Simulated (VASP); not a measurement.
# BP2 (P2) in VASP: relaxation of cell and atoms with PBE

Aim: the relaxation of cell and atoms of BP2 with PBE.

Program: VASP 6.6.1. These are calculated values, not measurements. Logs are shortened: lines on timing, memory, paths and dates and some standing lists are left out, and cuts for length are marked.

### Step 1. The cell of the first run

Symmetry: P2, No. 3, monoclinic system. The conventional cell has a = 3.132 Å, b = 3.743 Å, c = 4.625 Å, α = 90.00°, β = 97.82°, γ = 90.00°. Within 2.9 Å of B (site symmetry 2) lie 4 P at 2.19 to 2.70 Å. Within 2.8 Å of P (site symmetry 1) lie 2 P at 1.96 to 2.43 Å and 2 B at 2.19 to 2.70 Å.

The cell was generated, and may not be a known phase.

### Step 2. Relaxation of cell and atoms, PBE

The input, INCAR:

```
PREC = Accurate
ENCUT = 500
EDIFF = 1E-7
ISMEAR = 0
SIGMA = 0.2
LREAL = False
LASPH = True
NELM = 120
ALGO = Normal
ISIF = 3
LWAVE = False
LCHARG = False
GGA = PE
IBRION = 2
NSW = 36
EDIFFG = -0.08
GGA_COMPAT = False
NELMIN = 4
```

The input, KPOINTS:

```
regular mesh
0
Gamma
  6 5 4
```

The input, POSCAR:

```
BP2
1.0
    3.1320567000      0.0000000000      0.0000000000
    0.0000000000      3.7425063000      0.0000000000
   -0.6295648600      0.0000000000      4.5821733100
B P
1 2
Direct
    0.5000000000      0.2929650000      0.0000000000
    0.6641846200      0.8827822300      0.3339974600
    0.3358153800      0.8827822300      0.6660025400
```

Potentials or basis: VASP PAW PBE potentials, release 64 (B, P).

On the command line:

```console
$ cat potpaw_PBE.64/B/POTCAR potpaw_PBE.64/P/POTCAR > POTCAR
$ mpirun -np 1 vasp_std > vasp.out
```

OUTCAR:

```text
PREC = Accurate
   ENCUT = 500
   EDIFF = 1E-7
   ISMEAR = 0
   LREAL = False
   LASPH = True
   NELM = 120
   ISIF = 3
   GGA = PE
   IBRION = 2
   NSW = 36
   EDIFFG = -0.08
   NELMIN = 4

 ion  position               nearest neighbor table
   1  0.500  0.293  0.000-   2 2.19   3 2.19
   2  0.664  0.883  0.334-   3 1.96   1 2.19   3 2.43
   3  0.336  0.883  0.666-   2 1.96   1 2.19   2 2.43

  LATTYP: Found a simple monoclinic cell.
 ALAT       =     3.1320567000
 B/A-ratio  =     1.1949037513
 C/A-ratio  =     1.4767358599
 COS(beta)  =    -0.1361156441

  Lattice vectors:

 A1 = (   3.1320567000,   0.0000000000,   0.0000000000)
 A2 = (   0.0000000000,   3.7425063000,   0.0000000000)
 A3 = (  -0.6295648600,   0.0000000000,   4.5821733100)

Analysis of symmetry for initial positions (statically):
=====================================================================
 Subroutine PRICEL returns:
 Original cell was already a primitive cell.

 Routine SETGRP: Setting up the symmetry group for a
 simple monoclinic supercell.

 Subroutine GETGRP returns: Found  2 space group operations
 (whereof  2 operations were pure point group operations)
 out of a pool of  4 trial point group operations.

The static configuration has the point symmetry C_2 .

Analysis of symmetry for dynamics (positions and initial velocities):
=====================================================================
 Subroutine PRICEL returns:
 Original cell was already a primitive cell.

 Routine SETGRP: Setting up the symmetry group for a
 simple monoclinic supercell.

 Subroutine GETGRP returns: Found  2 space group operations
 (whereof  2 operations were pure point group operations)
 out of a pool of  4 trial point group operations.

The dynamic configuration has the point symmetry C_2 .

 Subroutine INISYM returns: Found  2 space group operations
 (whereof  2 operations are pure point group operations),
 and found     1 'primitive' translations

----------------------------------------------------------------------------------------

                                     Primitive cell

  volume of cell :      53.7111

  direct lattice vectors                    reciprocal lattice vectors
     3.132056700  0.000000000  0.000000000     0.319279022  0.000000000  0.043867143
     0.000000000  3.742506300  0.000000000     0.000000000  0.267200619  0.000000000
    -0.629564860  0.000000000  4.582173310     0.000000000  0.000000000  0.218237053

  length of vectors
     3.132056700  3.742506300  4.625220444     0.322278482  0.267200619  0.218237053

  position of ions in fractional coordinates (direct lattice)
     0.500000000  0.292965000  0.000000000
     0.664184620  0.882782230  0.333997460
     0.335815380  0.882782230  0.666002540

  ion indices of the primitive-cell ions
   primitive index   ion index
                 1           1
                 2           2
                 3           3

----------------------------------------------------------------------------------------

 KPOINTS: regular mesh

Automatic generation of k-mesh.
 Grid dimensions read from file:
 generate k-points for:    6    5    4

 Generating k-lattice:

  Cartesian coordinates                     Fractional coordinates (reciprocal lattice)
     0.053213170  0.000000000  0.007311191     0.166666667  0.000000000  0.000000000
     0.000000000  0.053440124  0.000000000     0.000000000  0.200000000  0.000000000
     0.000000000  0.000000000  0.054559263     0.000000000  0.000000000  0.250000000

  Length of vectors
     0.053713080  0.053440124  0.054559263

  Shift w.r.t. Gamma in fractional coordinates (k-lattice)
     0.000000000  0.000000000  0.000000000

 Subroutine IBZKPT returns following result:
 ===========================================

 Found     42 irreducible k-points:

 Following reciprocal coordinates:
            Coordinates               Weight
  0.000000  0.000000  0.000000      1.000000
  0.166667  0.000000  0.000000      2.000000
  0.333333  0.000000  0.000000      2.000000
  0.500000  0.000000  0.000000      1.000000
  0.000000  0.200000  0.000000      2.000000
  0.166667  0.200000  0.000000      4.000000
[... 16 lines left out ...]
 -0.333333  0.200000  0.250000      4.000000
 -0.166667  0.200000  0.250000      4.000000
 [... further k-points ...]
   k-points           NKPTS =     42   k-points in BZ     NKDIM =     42   number of bands    NBANDS=     10
   number of dos      NEDOS =    301   number of ions     NIONS =      3
   total plane-waves  NPLWV =  24192
   dimension x,y,z NGX =    24 NGY =   28 NGZ =   36
   dimension x,y,z NGXF=    48 NGYF=   56 NGZF=   72
   ions per type =               1   2
   NGX,Y,Z   is equivalent  to a cutoff of  12.74, 12.44, 12.94 a.u.
   NGXF,Y,Z  is equivalent  to a cutoff of  25.48, 24.88, 25.88 a.u.
 SYSTEM =  unknown system
   PREC   = accura    normal or accurate (medium, high low for compatibility)
   ISTART =      0    job   : 0-new  1-cont  2-samecut
   ICHARG =      2    charge: 1-file 2-atom 10-const
   ISPIN  =      1    spin polarized calculation?
   LNONCOLLINEAR =      F non collinear calculations
   LSORBIT =      F    spin-orbit coupling
   LASPH  =      T    aspherical Exc in radial PAW
   ENCUT  =  500.0 eV  36.75 Ry    6.06 a.u.   5.71  6.82  8.43*2*pi/ulx,y,z
   NELM   =    120;   NELMIN=  4; NELMDL= -5     # of ELM steps
   EDIFF  = 0.1E-06   stopping-criterion for ELM
   LREAL  =      F    real-space projection
   EDIFFG = -.8E-01   stopping-criterion for IOM
   NSW    =     36    number of steps for IOM
   IBRION =      2    ionic relax: 0-MD 1-quasi-New 2-CG
   NFREE  =      1    steps in history (QN), initial steepest desc. (CG)
   ISIF   =      3    stress and relaxation
   ISYM   =      2    0-nonsym 1-usesym 2-fastsym
   POTIM  = 0.5000    time-step for ionic-motion
   TEBEG  =    0.0;   TEEND  =   0.0 temperature during run
   PSTRESS=    0.0 pullay stress
   NELECT =      13.0000    total number of electrons
   NUPDOWN=      -1.0000    fix difference up-down
   EMIN   =  10.00;   EMAX   =-10.00  energy-range for DOS
   EFERMI =   0.00;   METHOD = LEGACY
   ISMEAR =     0;   SIGMA  =   0.20  broadening in eV -4-tet -1-fermi 0-gaus
   EFERMI_NEDOS =   21; number of points for ismear=-14 and -15
   IALGO  =     38    algorithm
   IMIX   =      4    mixing-type and parameters
     AMIX     =   0.40;   BMIX     =  1.00
     AMIX_MAG =   1.60;   BMIX_MAG =  1.00
  volume/ion in A,a.u.               =      17.90       120.82
  Fermi-wavevector in a.u.,A,eV,Ry     =   1.020238  1.927970 14.162101  1.040885
  Thomas-Fermi vector in A             =   2.153796
   LORBIT       =      0    0 simple, 1 ext, 2 COOP (PROOUT), +10 PAW based schemes
   GGA     = PE    functional components
   LHFCALC =     F    Hartree Fock is set to
   AEXX    =    0.0000 exact exchange contribution
   IVDW    =     0    specifies the selected vdW correction
   LEPSILON=     F    determine dielectric tensor
   LRPA    =     F    only Hartree local field effects (RPA)
 conjugate gradient relaxation of ions
 non-spin polarized calculation
 Gauss-broadening in eV      SIGMA  =   0.20
  energy-cutoff  :      500.00
  volume of cell :       53.71
 maximum number of plane-waves:      1377
   NGX = 11   NGY = 13   NGZ = 17

--------------------------------------- Ionic step        1  -------------------------------------------

 number of electron      13.0000001 magnetization

 Free energy of the ion-electron system (eV)
  ---------------------------------------------------
  ext. energy  EPLUGINS =         0.00000000
  ---------------------------------------------------
  free energy    TOTEN  =       -13.95708302 eV

  energy without entropy =      -13.93790918  energy(sigma->0) =      -13.94749610

------------------------ aborting loop because EDIFF is reached ----------------------------------------

  FORCE on cell =-STRESS in cart. coord.  units (eV):
  Direction    XX          YY          ZZ          XY          YZ          ZX
  --------------------------------------------------------------------------------------
  -------------------------------------------------------------------------------------
  Total        0.8930961     -5.6878445     -1.0271394      0.0000000      0.0000000     -6.4471888
  in kB       26.6406693   -169.6659267    -30.6391197      0.0000000      0.0000000   -192.3168362
  external PRESSURE =     -57.8881257 kB  Pullay stress =       0.0000000 kB
[... 59 lines left out ...]
  energy  without entropy=      -14.9893409287  energy(sigma->0) =      -14.99829180

--------------------------------------- Ionic step        3  -------------------------------------------

 number of electron      13.0000000 magnetization

 E-fermi :   5.5056     XC(G=0):  -9.8734

 val. band max:        5.4974446087   @ k =   0.1667   0.0000   0.0000
 cond. band min:       5.5811389977   @ k =   0.1667   0.0000   0.2500
 fundamental gap:      0.0836943889
 Fermi energy:         5.5056392065

 k-point     1 :       0.0000    0.0000    0.0000
  band No.  band energies     occupation
      1      -9.1813      2.00000
      2      -3.0317      2.00000
      3      -2.4470      2.00000
      4       2.1714      2.00000
      5       4.3577      2.00000
      6       5.1295      1.99218
      7       6.0095      0.00037
      8       6.5941      0.00000
      9       8.5158      0.00000
     10       9.5794      0.00000
[... 329 lines left out ...]
  FREE ENERGIE OF THE ION-ELECTRON SYSTEM (eV)
  ---------------------------------------------------
  free  energy   TOTEN  =       -15.0700229055 eV

  energy  without entropy=      -15.0535527332  energy(sigma->0) =      -15.06178782

[... ionic steps 4 to 12 ...]

--------------------------------------- Ionic step       13  -------------------------------------------

 number of electron      13.0000000 magnetization

------------------------ aborting loop because EDIFF is reached ----------------------------------------

  FORCE on cell =-STRESS in cart. coord.  units (eV):
  Direction    XX          YY          ZZ          XY          YZ          ZX
  --------------------------------------------------------------------------------------
  -------------------------------------------------------------------------------------
  Total       -0.0833746      0.1240865     -0.2321587      0.0000000      0.0000000     -0.1310349
  in kB       -3.1555943      4.6964729     -8.7868294      0.0000000      0.0000000     -4.9594571
  external PRESSURE =      -2.4153169 kB  Pullay stress =       0.0000000 kB
[... 59 lines left out ...]
  energy  without entropy=      -16.0001117386  energy(sigma->0) =      -16.00915744

--------------------------------------- Ionic step       15  -------------------------------------------

 number of electron      13.0000000 magnetization

 Free energy of the ion-electron system (eV)
  ---------------------------------------------------
  ext. energy  EPLUGINS =         0.00000000
  ---------------------------------------------------
  free energy    TOTEN  =       -16.01900006 eV

  energy without entropy =      -16.00069183  energy(sigma->0) =      -16.00984594

 E-fermi :   7.5698     XC(G=0): -10.5708

 val. band max:        7.5564287034   @ k =   0.5000   0.2000   0.0000
 cond. band min:       7.7407777624   @ k =  -0.1667   0.4000   0.2500
 fundamental gap:      0.1843490590
 Fermi energy:         7.5697586350

 k-point     1 :       0.0000    0.0000    0.0000
  band No.  band energies     occupation
      1      -8.6038      2.00000
      2      -1.6747      2.00000
      3      -1.0626      2.00000
      4       3.6900      2.00000
      5       4.8862      2.00000
      6       6.3862      2.00000
      7       9.3060      0.00000
      8       9.3359      0.00000
      9      10.5889      0.00000
     10      11.5037      0.00000
[... 329 lines left out ...]
  FREE ENERGIE OF THE ION-ELECTRON SYSTEM (eV)
  ---------------------------------------------------
  free  energy   TOTEN  =       -16.0190000587 eV

  energy  without entropy=      -16.0006918286  energy(sigma->0) =      -16.00984594

 reached required accuracy - stopping structural energy minimisation
```

It took 2.1 min on 1 thread of Intel Xeon 8481C, shared host; peak memory 0.17 GiB.

Results:

* Free energy: -16.0190 eV
* Relaxed volume: 14.04 Å³/atom
* Relaxed cell: a = 3.246 Å, b = 3.088 Å, c = 4.435 Å, α = 90.00°, β = 108.63°, γ = 90.00°
* Space group after relaxing (to 0.1 Å): P2/m (No. 10)
* Energy gained by relaxing: 687.3 meV/atom
* Ionic steps: 15
* Pressure after relaxing: 0.2 GPa
* Largest force after relaxing: 0.062 eV/Å
* Band gap on the k mesh: zero (an odd number of electrons rules out a gap without spin polarisation)

Forces in eV/Å, atoms in the order of the input:
```
B    0.000  0.061  0.000
P    0.006 -0.030  0.053
P   -0.006 -0.030 -0.053
```

Stress tensor (GPa, compression positive):
```
 0.45  0.00 -0.37
 0.00 -0.25  0.00
-0.37  0.00  0.33
```

Step by step:
```tsv
step	energy change (eV)	largest force (eV/Å)	pressure (GPa)	volume (Å³)
1	0.0000	4.4083	-5.79	53.71
2	-1.0502	1.5340	-5.27	48.16
3	-1.1129	1.0400	-10.26	49.86
4	-1.3981	3.5032	9.83	41.92
5	-1.4797	2.3192	1.56	44.10
6	-1.8582	1.9033	6.23	40.98
7	-1.8593	1.7870	7.26	40.65
8	-2.0134	0.6629	-2.31	43.12
9	-2.0203	0.6196	-1.03	42.64
10	-2.0512	0.1702	-0.06	42.36
11	-2.0516	0.1583	0.11	42.32
12	-2.0572	0.1480	-0.13	42.33
13	-2.0579	0.1673	-0.24	42.33
14	-2.0611	0.0944	-0.01	42.21
15	-2.0619	0.0617	0.17	42.11
```

Final structure:
```xyz
3
Lattice="3.2347 0.0000 -0.2668 0.0000 3.0877 0.0000 -1.0663 0.0000 4.3046" Properties=species:S:1:pos:R:3 pbc="T T T"
B     1.6173    1.0856   -0.1334
P     1.8185    2.6352    1.1515
P     0.3499    2.6352    2.8863
```

Caveat: the volume moved by over 15 % at a fixed basis, so the end points are rough; an odd number of electrons without spin polarisation forces a metal; a magnetic or distorted state may lie lower; the relaxation stopped at a loose force limit of 0.08 eV/Å, so its end isn't a converged minimum.

The gap in the log of VASP goes by the Fermi energy; the results here count the filled bands.